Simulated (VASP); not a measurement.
# InSb3 (R3m) in VASP: single point with PBEsol+D3(BJ)

Aim: the single point of InSb3 with PBEsol+D3(BJ).

Program: VASP 6.6.1. These are calculated values, not measurements. Logs are shortened: lines on timing, memory, paths and dates and some standing lists are left out, and cuts for length are marked.

## 1. The cell of the first run

The structure is trigonal, space group R3m (No. 160). The conventional cell has a = 5.179 Å, b = 5.179 Å, c = 12.686 Å, α = 90.00°, β = 90.00°, γ = 120.00°. In (site symmetry 3m) has 14 Sb at 3.17 to 3.75 Å within 4.2 Å. Within 4.1 Å of Sb (site symmetry 3m) lie 10 Sb at 3.12 to 3.66 Å and 4 In at 3.17 Å. Sb (site symmetry 3m) has 10 Sb at 3.02 to 3.66 Å and 4 In at 3.17 Å within 4.0 Å. Sb (site symmetry 3m) has 8 Sb at 3.02 to 3.32 Å and 6 In at 3.58 to 3.75 Å within 4.0 Å.

## 2. Single point, PBEsol+D3(BJ) (atom 4 (Sb) moved +0.150 Å along Cartesian [1 1 1])

INCAR

```
PREC = Accurate ; ENCUT = 520
EDIFF = 1E-7 ; ISMEAR = 0
SIGMA = 0.15 ; LREAL = F
LASPH = T ; NELM = 80
ALGO = Normal ; ISIF = 2
LWAVE = F ; LCHARG = F
GGA = PS ; IVDW = 12
NBANDS = 22
```

KPOINTS

```
regular mesh
0
Gamma
  12 12 12
```

POSCAR

```
InSb3
1.0
    0.0000000000      3.6620664019      3.6620664019
    3.6620664019      0.0000000000      3.6620664019
    3.6620664019      3.6620664019      0.0000000000
In Sb
1 3
Direct
    0.0000000000      0.0000000000      0.0000000000
    0.2500000000      0.2500000000      0.2500000000
    0.7500000000      0.7500000000      0.7500000000
    0.5118242723      0.5118242723      0.5118242723
```

Potentials or basis: VASP PAW PBE potentials, release 64 (In_d, Sb).

Command:

```
$ cat potpaw_PBE.64/In_d/POTCAR potpaw_PBE.64/Sb/POTCAR > POTCAR
$ mpirun -np 1 vasp_std > vasp.out
```

OUTCAR:

```text
PREC = Accurate
   ENCUT = 520
   EDIFF = 1E-7
   ISMEAR = 0
   LREAL = F
   LASPH = T
   NELM = 80
   ISIF = 2
   GGA = PS
   IVDW = 12
 IVDW          = 12

 ion  position               nearest neighbor table
   1  0.000  0.000  0.000-   3 3.17   3 3.17   3 3.17   2 3.17   2 3.17   2 3.17   3 3.17   2 3.17
                             4 3.58   4 3.58   4 3.58   4 3.75   4 3.75   4 3.75
   2  0.250  0.250  0.250-   4 3.12   4 3.12   4 3.12   1 3.17   1 3.17   1 3.17   1 3.17   4 3.32
                             3 3.66   3 3.66   3 3.66   3 3.66   3 3.66   3 3.66
   3  0.750  0.750  0.750-   4 3.02   1 3.17   1 3.17   1 3.17   1 3.17   4 3.22   4 3.22   4 3.22
                             2 3.66   2 3.66   2 3.66   2 3.66   2 3.66   2 3.66
   4  0.512  0.512  0.512-   3 3.02   2 3.12   2 3.12   2 3.12   3 3.22   3 3.22   3 3.22   2 3.32
                             1 3.58   1 3.58   1 3.58   1 3.75   1 3.75   1 3.75

  LATTYP: Found a face centered cubic cell.
 ALAT       =     7.3241328038

  Lattice vectors:

 A1 = (   0.0000000000,   3.6620664019,   3.6620664019)
 A2 = (   3.6620664019,   0.0000000000,   3.6620664019)
 A3 = (   3.6620664019,   3.6620664019,   0.0000000000)

Analysis of symmetry for initial positions (statically):
=====================================================================
 Subroutine PRICEL returns:
 Original cell was already a primitive cell.

 Routine SETGRP: Setting up the symmetry group for a
 face centered cubic supercell.

 Subroutine GETGRP returns: Found  6 space group operations
 (whereof  6 operations were pure point group operations)
 out of a pool of 48 trial point group operations.

The static configuration has the point symmetry C_3v.

Analysis of symmetry for dynamics (positions and initial velocities):
=====================================================================
 Subroutine PRICEL returns:
 Original cell was already a primitive cell.

 Routine SETGRP: Setting up the symmetry group for a
 face centered cubic supercell.

 Subroutine GETGRP returns: Found  6 space group operations
 (whereof  6 operations were pure point group operations)
 out of a pool of 48 trial point group operations.

The dynamic configuration has the point symmetry C_3v.

 Subroutine INISYM returns: Found  6 space group operations
 (whereof  6 operations are pure point group operations),
 and found     1 'primitive' translations

----------------------------------------------------------------------------------------

                                     Primitive cell

  volume of cell :      98.2220

  direct lattice vectors                    reciprocal lattice vectors
     0.000000000  3.662066402  3.662066402    -0.136534936  0.136534936  0.136534936
     3.662066402  0.000000000  3.662066402     0.136534936 -0.136534936  0.136534936
     3.662066402  3.662066402  0.000000000     0.136534936  0.136534936 -0.136534936

  length of vectors
     5.178943972  5.178943972  5.178943972     0.236485445  0.236485445  0.236485445

  position of ions in fractional coordinates (direct lattice)
     0.000000000  0.000000000  0.000000000
     0.250000000  0.250000000  0.250000000
     0.750000000  0.750000000  0.750000000
     0.511824272  0.511824272  0.511824272

  ion indices of the primitive-cell ions
   primitive index   ion index
                 1           1
                 2           2
                 3           3
                 4           4

----------------------------------------------------------------------------------------

 KPOINTS: regular mesh

Automatic generation of k-mesh.
 Grid dimensions read from file:
 generate k-points for:   12   12   12

 Generating k-lattice:

  Cartesian coordinates                     Fractional coordinates (reciprocal lattice)
    -0.011377911  0.011377911  0.011377911     0.083333333  0.000000000  0.000000000
     0.011377911 -0.011377911  0.011377911     0.000000000  0.083333333  0.000000000
     0.011377911  0.011377911 -0.011377911     0.000000000  0.000000000  0.083333333

  Length of vectors
     0.019707120  0.019707120  0.019707120

  Shift w.r.t. Gamma in fractional coordinates (k-lattice)
     0.000000000  0.000000000  0.000000000

 Subroutine IBZKPT returns following result:
 ===========================================

 Found    189 irreducible k-points:

 Following reciprocal coordinates:
            Coordinates               Weight
  0.000000  0.000000  0.000000      1.000000
  0.083333  0.000000  0.000000      6.000000
  0.083333  0.083333  0.083333      2.000000
  0.166667  0.000000  0.000000      6.000000
  0.166667  0.166667  0.166667      2.000000
  0.250000  0.000000  0.000000      6.000000
[... 16 lines left out ...]
  0.333333  0.250000  0.333333      6.000000
  0.416667  0.083333  0.000000     12.000000
 [... further k-points ...]
   k-points           NKPTS =    189   k-points in BZ     NKDIM =    189   number of bands    NBANDS=     22
   number of dos      NEDOS =    301   number of ions     NIONS =      4
   total plane-waves  NPLWV =  64000
   dimension x,y,z NGX =    40 NGY =   40 NGZ =   40
   dimension x,y,z NGXF=    80 NGYF=   80 NGZF=   80
   ions per type =               1   3
   NGX,Y,Z   is equivalent  to a cutoff of  12.84, 12.84, 12.84 a.u.
   NGXF,Y,Z  is equivalent  to a cutoff of  25.68, 25.68, 25.68 a.u.
 SYSTEM =  unknown system
   PREC   = accura    normal or accurate (medium, high low for compatibility)
   ISTART =      0    job   : 0-new  1-cont  2-samecut
   ICHARG =      2    charge: 1-file 2-atom 10-const
   ISPIN  =      1    spin polarized calculation?
   LNONCOLLINEAR =      F non collinear calculations
   LSORBIT =      F    spin-orbit coupling
   LASPH  =      T    aspherical Exc in radial PAW
   ENCUT  =  520.0 eV  38.22 Ry    6.18 a.u.   9.63  9.63  9.63*2*pi/ulx,y,z
   NELM   =     80;   NELMIN=  2; NELMDL= -5     # of ELM steps
   EDIFF  = 0.1E-06   stopping-criterion for ELM
   LREAL  =      F    real-space projection
   EDIFFG = 0.1E-05   stopping-criterion for IOM
   NSW    =      0    number of steps for IOM
   IBRION =     -1    ionic relax: 0-MD 1-quasi-New 2-CG
   NFREE  =      0    steps in history (QN), initial steepest desc. (CG)
   ISIF   =      2    stress and relaxation
   ISYM   =      2    0-nonsym 1-usesym 2-fastsym
   POTIM  = 0.5000    time-step for ionic-motion
   TEBEG  =    0.0;   TEEND  =   0.0 temperature during run
   PSTRESS=    0.0 pullay stress
   NELECT =      28.0000    total number of electrons
   NUPDOWN=      -1.0000    fix difference up-down
   EMIN   =  10.00;   EMAX   =-10.00  energy-range for DOS
   EFERMI =   0.00;   METHOD = LEGACY
   ISMEAR =     0;   SIGMA  =   0.15  broadening in eV -4-tet -1-fermi 0-gaus
   EFERMI_NEDOS =   21; number of points for ismear=-14 and -15
   IALGO  =     38    algorithm
   IMIX   =      4    mixing-type and parameters
     AMIX     =   0.40;   BMIX     =  1.00
     AMIX_MAG =   1.60;   BMIX_MAG =  1.00
  volume/ion in A,a.u.               =      24.56       165.71
  Fermi-wavevector in a.u.,A,eV,Ry     =   1.077436  2.036058 15.794559  1.160867
  Thomas-Fermi vector in A             =   2.213347
   LORBIT       =      0    0 simple, 1 ext, 2 COOP (PROOUT), +10 PAW based schemes
   GGA     = PS    functional components
   LHFCALC =     F    Hartree Fock is set to
   AEXX    =    0.0000 exact exchange contribution
   IVDW    =    12    specifies the selected vdW correction
   LEPSILON=     F    determine dielectric tensor
   LRPA    =     F    only Hartree local field effects (RPA)
 non-spin polarized calculation
 Gauss-broadening in eV      SIGMA  =   0.15
  energy-cutoff  :      520.00
  volume of cell :       98.22
 maximum number of plane-waves:      2688
   NGX = 19   NGY = 19   NGZ = 19

 number of electron      28.0000004 magnetization

 Free energy of the ion-electron system (eV)
  ---------------------------------------------------
  ext. energy  EPLUGINS =         0.00000000
  ---------------------------------------------------
  free energy    TOTEN  =       -16.06026075 eV

  energy without entropy =      -16.03717555  energy(sigma->0) =      -16.04871815

 E-fermi :   9.1145     XC(G=0): -10.7275

 val. band max:        9.1119024207   @ k =  -0.3333   0.3333   0.1667
 cond. band min:       9.1151816717   @ k =   0.5000   0.3333   0.0000
 fundamental gap:      0.0032792509
 Fermi energy:         9.1144546224

 k-point     1 :       0.0000    0.0000    0.0000
  band No.  band energies     occupation
      1      -5.3287      2.00000
      2      -5.3287      2.00000
      3      -5.3286      2.00000
      4      -5.2823      2.00000
      5      -5.2823      2.00000
      6      -3.8718      2.00000
[... 14 lines left out ...]
     21      16.8456      0.00000
     22      16.8681      0.00000

 k-point     2 :       0.0833    0.0000    0.0000
  band No.  band energies     occupation
      1      -5.3303      2.00000
      2      -5.3280      2.00000
      3      -5.3279      2.00000
      4      -5.2826      2.00000
      5      -5.2825      2.00000
      6      -3.8146      2.00000
[... 14 lines left out ...]
     21      16.2669      0.00000
     22      16.7026      0.00000

 k-point     3 :       0.0833    0.0833    0.0833
  band No.  band energies     occupation
      1      -5.3303      2.00000
      2      -5.3280      2.00000
      3      -5.3280      2.00000
      4      -5.2825      2.00000
      5      -5.2825      2.00000
      6      -3.8146      2.00000
[... 14 lines left out ...]
     21      16.2843      0.00000
     22      16.6917      0.00000

 k-point     4 :       0.1667    0.0000    0.0000
  band No.  band energies     occupation
      1      -5.3350      2.00000
      2      -5.3260      2.00000
      3      -5.3260      2.00000
      4      -5.2833      2.00000
      5      -5.2832      2.00000
      6      -3.6431      2.00000
[... 14 lines left out ...]
     21      15.0295      0.00000
     22      16.1522      0.00000

 k-point     5 :       0.1667    0.1667    0.1667
  band No.  band energies     occupation
      1      -5.3351      2.00000
      2      -5.3261      2.00000
      3      -5.3261      2.00000
      4      -5.2831      2.00000
      5      -5.2831      2.00000
      6      -3.6433      2.00000
[... 14 lines left out ...]
     21      15.0354      0.00000
     22      16.1604      0.00000

 k-point     6 :       0.2500    0.0000    0.0000
  band No.  band energies     occupation
      1      -5.3421      2.00000
      2      -5.3236      2.00000
      3      -5.3236      2.00000
      4      -5.2840      2.00000
      5      -5.2838      2.00000
      6      -3.3593      2.00000
[... 14 lines left out ...]
     21      14.3242      0.00000
     22      15.2807      0.00000

 k-point     7 :       0.2500    0.2500    0.2500
  band No.  band energies     occupation
      1      -5.3424      2.00000
      2      -5.3237      2.00000
      3      -5.3237      2.00000
      4      -5.2837      2.00000
      5      -5.2837      2.00000
      6      -3.3598      2.00000
[... 324 lines left out ...]
      6      -3.4156      2.00000
[... 14 lines left out ...]
     21      14.7254      0.00000
     22      15.1026      0.00000

 k-point    21 :       0.3333    0.0833    0.0000
  band No.  band energies     occupation
      1      -5.3471      2.00000
      2      -5.3232      2.00000
      3      -5.3210      2.00000
      4      -5.2869      2.00000
      5      -5.2828      2.00000
      6      -3.0608      2.00000
[... 14 lines left out ...]
     21      14.6592      0.00000
     22      15.0772      0.00000

 k-point    22 :       0.0833    0.0833   -0.2500
  band No.  band energies     occupation
      1      -5.3473      2.00000
      2      -5.3230      2.00000
      3      -5.3209      2.00000
      4      -5.2870      2.00000
      5      -5.2827      2.00000
      6      -3.0605      2.00000
[... 14 lines left out ...]
     21      14.6782      0.00000
     22      15.0979      0.00000

 k-point    23 :       0.3333    0.2500    0.3333
  band No.  band energies     occupation
      1      -5.3474      2.00000
      2      -5.3233      2.00000
      3      -5.3211      2.00000
      4      -5.2866      2.00000
      5      -5.2826      2.00000
      6      -3.0617      2.00000
[... 14 lines left out ...]
     21      14.6832      0.00000
     22      15.0682      0.00000

 k-point    24 :       0.4167    0.0833    0.0000
  band No.  band energies     occupation
      1      -5.3529      2.00000
      2      -5.3222      2.00000
      3      -5.3196      2.00000
      4      -5.2869      2.00000
      5      -5.2832      2.00000
      6      -2.6195      2.00000
[... 14 lines left out ...]
     21      14.6088      0.00000
     22      15.8042      0.00000

 [... further k-points ...]

------------------------ aborting loop because EDIFF is reached ----------------------------------------

 Edisp (eV)   -2.04523

 E8    (eV) :    -1.4211

  FORCE on cell =-STRESS in cart. coord.  units (eV):
  Direction    XX          YY          ZZ          XY          YZ          ZX
  --------------------------------------------------------------------------------------
  -------------------------------------------------------------------------------------
  Total       0.39248     0.39248     0.39248     0.07553     0.07553     0.07553
  in kB       6.40200     6.40200     6.40200     1.23201     1.23201     1.23201
  external pressure =        6.40 kB  Pullay stress =        0.00 kB

 VOLUME and BASIS-vectors are now :
 -----------------------------------------------------------------------------
  energy-cutoff  :      520.00
  volume of cell :       98.22
      direct lattice vectors                 reciprocal lattice vectors
     0.000000000  3.662066402  3.662066402    -0.136534936  0.136534936  0.136534936
     3.662066402  0.000000000  3.662066402     0.136534936 -0.136534936  0.136534936
     3.662066402  3.662066402  0.000000000     0.136534936  0.136534936 -0.136534936

 POSITION                                       TOTAL-FORCE (eV/Angst)
 -----------------------------------------------------------------------------------
      0.00000      0.00000      0.00000         0.108776      0.108776      0.108776
      1.83103      1.83103      1.83103         0.050404      0.050404      0.050404
      5.49310      5.49310      5.49310         0.118774      0.118774      0.118774
      3.74867      3.74867      3.74867        -0.277954     -0.277954     -0.277954
 -----------------------------------------------------------------------------------
    total drift:                               -0.000146     -0.000146     -0.000146

  FREE ENERGIE OF THE ION-ELECTRON SYSTEM (eV)
  ---------------------------------------------------
  free  energy   TOTEN  =       -18.1054895362 eV

  energy  without entropy=      -18.0824043305  energy(sigma->0) =      -18.09394693
```

Run time: 3.8 min. Hardware: 1 thread of Intel Xeon Platinum 8559C (Emerald Rapids), shared host; peak memory 0.53 GiB.

What came out:

| Property | Result |
| --- | --- |
| Free energy | -18.1055 eV |
| Pressure | 0.6 GPa |
| Largest force | 0.481 eV/Å |
| Band gap on the k mesh | zero (bands 14 and 15 overlap by 3.20 eV) |
| Dispersion energy per atom | -0.511 eV |

Forces in eV/Å, atoms in the order of the input:
```
In   0.109  0.109  0.109
Sb   0.050  0.050  0.050
Sb   0.119  0.119  0.119
Sb  -0.278 -0.278 -0.278
```

Caveat: the cell differs from its parent crystal (atom 4 (Sb) moved +0.150 Å along Cartesian [1 1 1]); the PAW data sets were made with another functional, which shifts forces and pressure a little; spin-orbit coupling is left out, which moves the levels of the heavy elements.
